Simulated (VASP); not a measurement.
# Ru (P6_3/mmc) in VASP: single point with r2SCAN

Aim: the single point of Ru with r2SCAN.

Program: VASP 6.6.1. These are calculated values, not measurements. Logs are shortened: lines on timing, memory, paths and dates and some standing lists are left out, and cuts for length are marked.

## 1. The cell of the first run

Symmetry: P6_3/mmc, No. 194, hexagonal system. The conventional cell has a = 2.706 Å, b = 2.706 Å, c = 4.282 Å, α = 90.00°, β = 90.00°, γ = 120.00°. Ru (site symmetry -6m2) has 12 Ru at 2.65 to 2.71 Å within 3.5 Å.

## 2. Single point, r2SCAN

POSCAR

```
Ru
1.0
    2.7057993342      0.0000000000      0.0000000000
   -1.3528996671      2.3432909610      0.0000000000
    0.0000000000      0.0000000000      4.2819000000
Ru
2
Direct
    0.3333333333      0.6666666667      0.2500000000
    0.6666666667      0.3333333333      0.7500000000
```

INCAR.step1

```
PREC = Accurate ; ENCUT = 550
ISMEAR = 0 ; SIGMA = 0.1
LREAL = F ; LASPH = T
NELM = 120 ; NBANDS = 21
GGA = PE ; ALGO = Normal
EDIFF = 1E-5 ; LWAVE = T
LCHARG = F ; GGA_COMPAT = F
```

INCAR.step2

```
PREC = Accurate ; ENCUT = 550
EDIFF = 1E-6 ; ISMEAR = 0
SIGMA = 0.1 ; LREAL = F
LASPH = T ; NELM = 120
ALGO = Normal ; ISIF = 2
LWAVE = F ; LCHARG = T
METAGGA = R2SCAN ; LMIXTAU = T
LELF = T ; LVHAR = T
NBANDS = 21 ; ISTART = 1
GGA_COMPAT = F
```

KPOINTS

```
Automatic mesh
0
Gamma
  6 6 4
```

Potentials or basis: VASP PAW PBE potentials, release 64 (Ru_pv).

The run is started by

```console
$ cat potpaw_PBE.64/Ru_pv/POTCAR > POTCAR
$ cp INCAR.step1 INCAR
$ mpirun -np 1 vasp_std > vasp.out
$ cp INCAR.step2 INCAR
$ mpirun -np 1 vasp_std > vasp.out
```

OUTCAR:

```text
PREC = Accurate
   ENCUT = 550
   EDIFF = 1E-6
   ISMEAR = 0
   LREAL = F
   LASPH = T
   NELM = 120
   ISIF = 2
   METAGGA = R2SCAN
   ISTART = 1

 ion  position               nearest neighbor table
   1  0.333  0.667  0.250-   2 2.65   2 2.65   2 2.65   2 2.65   2 2.65   2 2.65
   2  0.667  0.333  0.750-   1 2.65   1 2.65   1 2.65   1 2.65   1 2.65   1 2.65

  LATTYP: Found a hexagonal cell.
 ALAT       =     2.7057993342
 C/A-ratio  =     1.5824898565

  Lattice vectors:

 A1 = (   2.7057993342,   0.0000000000,   0.0000000000)
 A2 = (  -1.3528996671,   2.3432909610,   0.0000000000)
 A3 = (   0.0000000000,   0.0000000000,   4.2819000000)

Analysis of symmetry for initial positions (statically):
=====================================================================
 Subroutine PRICEL returns:
 Original cell was already a primitive cell.

 Routine SETGRP: Setting up the symmetry group for a
 hexagonal supercell.

 Subroutine GETGRP returns: Found 24 space group operations
 (whereof 12 operations were pure point group operations)
 out of a pool of 24 trial point group operations.

The static configuration has the point symmetry D_3d.
 The point group associated with its full space group is D_6h.

Analysis of symmetry for dynamics (positions and initial velocities):
=====================================================================
 Subroutine PRICEL returns:
 Original cell was already a primitive cell.

 Routine SETGRP: Setting up the symmetry group for a
 hexagonal supercell.

 Subroutine GETGRP returns: Found 24 space group operations
 (whereof 12 operations were pure point group operations)
 out of a pool of 24 trial point group operations.

The dynamic configuration has the point symmetry D_3d.
 The point group associated with its full space group is D_6h.

 Subroutine INISYM returns: Found 24 space group operations
 (whereof 12 operations are pure point group operations),
 and found     1 'primitive' translations

----------------------------------------------------------------------------------------

                                     Primitive cell

  volume of cell :      27.1493

[... 76 lines left out ...]
   ISTART =      1    job   : 0-new  1-cont  2-samecut
   ICHARG =      0    charge: 1-file 2-atom 10-const
   ISPIN  =      1    spin polarized calculation?
   LNONCOLLINEAR =      F non collinear calculations
   LSORBIT =      F    spin-orbit coupling
   LASPH  =      T    aspherical Exc in radial PAW
   ENCUT  =  550.0 eV  40.42 Ry    6.36 a.u.   5.17  5.17  8.19*2*pi/ulx,y,z
   NELM   =    120;   NELMIN=  2; NELMDL=  0     # of ELM steps
   EDIFF  = 0.1E-05   stopping-criterion for ELM
   LREAL  =      F    real-space projection
   EDIFFG = 0.1E-04   stopping-criterion for IOM
   NSW    =      0    number of steps for IOM
   IBRION =     -1    ionic relax: 0-MD 1-quasi-New 2-CG
   NFREE  =      0    steps in history (QN), initial steepest desc. (CG)
   ISIF   =      2    stress and relaxation
   ISYM   =      2    0-nonsym 1-usesym 2-fastsym
   POTIM  = 0.5000    time-step for ionic-motion
   TEBEG  =    0.0;   TEEND  =   0.0 temperature during run
   PSTRESS=    0.0 pullay stress
   NELECT =      28.0000    total number of electrons
   NUPDOWN=      -1.0000    fix difference up-down
   EMIN   =  10.00;   EMAX   =-10.00  energy-range for DOS
   EFERMI =   0.00;   METHOD = LEGACY
   ISMEAR =     0;   SIGMA  =   0.10  broadening in eV -4-tet -1-fermi 0-gaus
   EFERMI_NEDOS =   21; number of points for ismear=-14 and -15
   IALGO  =     38    algorithm
   IMIX   =      4    mixing-type and parameters
     AMIX     =   0.40;   BMIX     =  1.00
     AMIX_MAG =   1.60;   BMIX_MAG =  1.00
  volume/ion in A,a.u.               =      13.57        91.61
  Fermi-wavevector in a.u.,A,eV,Ry     =   1.654022  3.125649 37.222686  2.735790
  Thomas-Fermi vector in A             =   2.742361
   LORBIT       =      0    0 simple, 1 ext, 2 COOP (PROOUT), +10 PAW based schemes
   METAGGA = R2SCAN    functional components
   LHFCALC =     F    Hartree Fock is set to
   AEXX    =    0.0000 exact exchange contribution
   IVDW    =     0    specifies the selected vdW correction
   LEPSILON=     F    determine dielectric tensor
   LRPA    =     F    only Hartree local field effects (RPA)
 non-spin polarized calculation
 Gauss-broadening in eV      SIGMA  =   0.10
  energy-cutoff  :      550.00
  volume of cell :       27.15
 maximum number of plane-waves:       818
 NGX is ok and might be reduce to    24

 number of electron      28.0000002 magnetization

 Free energy of the ion-electron system (eV)
  ---------------------------------------------------
  ext. energy  EPLUGINS =         0.00000000
  ---------------------------------------------------
  free energy    TOTEN  =       -50.78641964 eV

  energy without entropy =      -50.77104003  energy(sigma->0) =      -50.77872983

 E-fermi :  12.9765     XC(G=0): -15.4093

 val. band max:       12.9733065847   @ k =   0.3333   0.1667   0.2500
 cond. band min:      13.0516074945   @ k =   0.1667   0.1667   0.2500
 fundamental gap:      0.0783009099
 Fermi energy:        12.9765491751

 k-point     1 :       0.0000    0.0000    0.0000
  band No.  band energies     occupation
      1     -32.3596      2.00000
      2     -31.3460      2.00000
      3     -31.3460      2.00000
      4     -31.1630      2.00000
      5     -31.1630      2.00000
      6     -31.1258      2.00000
[... 493 lines left out ...]
     20      21.5484      0.00000
     21      23.8898      0.00000

------------------------ aborting loop because EDIFF is reached ----------------------------------------

  FORCE on cell =-STRESS in cart. coord.  units (eV):
  Direction    XX          YY          ZZ          XY          YZ          ZX
  --------------------------------------------------------------------------------------
  -------------------------------------------------------------------------------------
  Total        0.4152917      0.4152917     -0.6995603      0.0000000     -0.0000000      0.0000000
  in kB       24.5078665     24.5078665    -41.2835835      0.0000000     -0.0000000      0.0000000
  external PRESSURE =       2.5773831 kB  Pullay stress =       0.0000000 kB

 VOLUME and BASIS-vectors are now :
 -----------------------------------------------------------------------------
  energy-cutoff  :      550.00
  volume of cell :       27.15
      direct lattice vectors                 reciprocal lattice vectors
     2.705799334  0.000000000  0.000000000     0.369576556  0.213375124  0.000000000
    -1.352899667  2.343290961  0.000000000     0.000000000  0.426750249  0.000000000
     0.000000000  0.000000000  4.281900000     0.000000000  0.000000000  0.233541185

 POSITION                                       TOTAL-FORCE (eV/Angst)
 -----------------------------------------------------------------------------------
     -0.00000      1.56219      1.07048        -0.000000     -0.000000      0.000000
      1.35290      0.78110      3.21143         0.000000      0.000000      0.000000
 -----------------------------------------------------------------------------------
    total drift:                               -0.000000      0.000000     -0.000000

  FREE ENERGIE OF THE ION-ELECTRON SYSTEM (eV)
  ---------------------------------------------------
  free  energy   TOTEN  =       -50.7864196355 eV

  energy  without entropy=      -50.7710400339  energy(sigma->0) =      -50.77872983
```

OUTCAR.step1:

```text
PREC = Accurate
   ENCUT = 550
   ISMEAR = 0
   LREAL = F
   LASPH = T
[... 722 lines left out ...]
 -----------------------------------------------------------------------------------
     -0.00000      1.56219      1.07048         0.000000     -0.000000      0.000000
      1.35290      0.78110      3.21143        -0.000000      0.000000      0.000000
 -----------------------------------------------------------------------------------
    total drift:                               -0.000000      0.000000     -0.000000

  FREE ENERGIE OF THE ION-ELECTRON SYSTEM (eV)
  ---------------------------------------------------
  free  energy   TOTEN  =       -18.3963333828 eV

  energy  without entropy=      -18.3804275895  energy(sigma->0) =      -18.38838049
```

OSZICAR.step1:

```text
N       E                     dE             d eps       ncg     rms          rms(c)
DAV:   1     0.300479917864E+03    0.30048E+03   -0.18260E+04   882   0.155E+03
DAV:   2    -0.133547549521E+02   -0.31383E+03   -0.30453E+03   907   0.458E+02
DAV:   3    -0.196833090527E+02   -0.63286E+01   -0.62853E+01  1022   0.720E+01
DAV:   4    -0.197317253473E+02   -0.48416E-01   -0.48361E-01  1111   0.593E+00
DAV:   5    -0.197322180946E+02   -0.49275E-03   -0.49141E-03   977   0.595E-01    0.179E+01
DAV:   6    -0.184733420838E+02    0.12589E+01   -0.28142E+00  1017   0.166E+01    0.485E+00
DAV:   7    -0.184039272685E+02    0.69415E-01   -0.40568E-01  1012   0.461E+00    0.115E+00
DAV:   8    -0.183962276868E+02    0.76996E-02   -0.19618E-02   967   0.112E+00    0.724E-02
DAV:   9    -0.183963269867E+02   -0.99300E-04   -0.21774E-04  1023   0.151E-01    0.398E-02
DAV:  10    -0.183963333828E+02   -0.63961E-05   -0.13205E-05   679   0.393E-02
   1 F= -.18396333E+02 E0= -.18388380E+02  d E =-.159058E-01
```

Wall time 30 s (1 thread of Intel Xeon 8481C, shared host); peak memory 0.16 GiB.

What came out:

```
Free energy            : -50.7864 eV
Pressure               : 0.3 GPa
Band gap on the k mesh : zero (bands 14 and 15 overlap by 2.95 eV)
```

Caveat: the k points lie up to 0.45 Å⁻¹ apart, too coarse for converged energies and pressures of a metal; the PAW data sets were made with another functional, which shifts forces and pressure a little.

The gap in the log of VASP goes by the Fermi energy; the results here count the filled bands.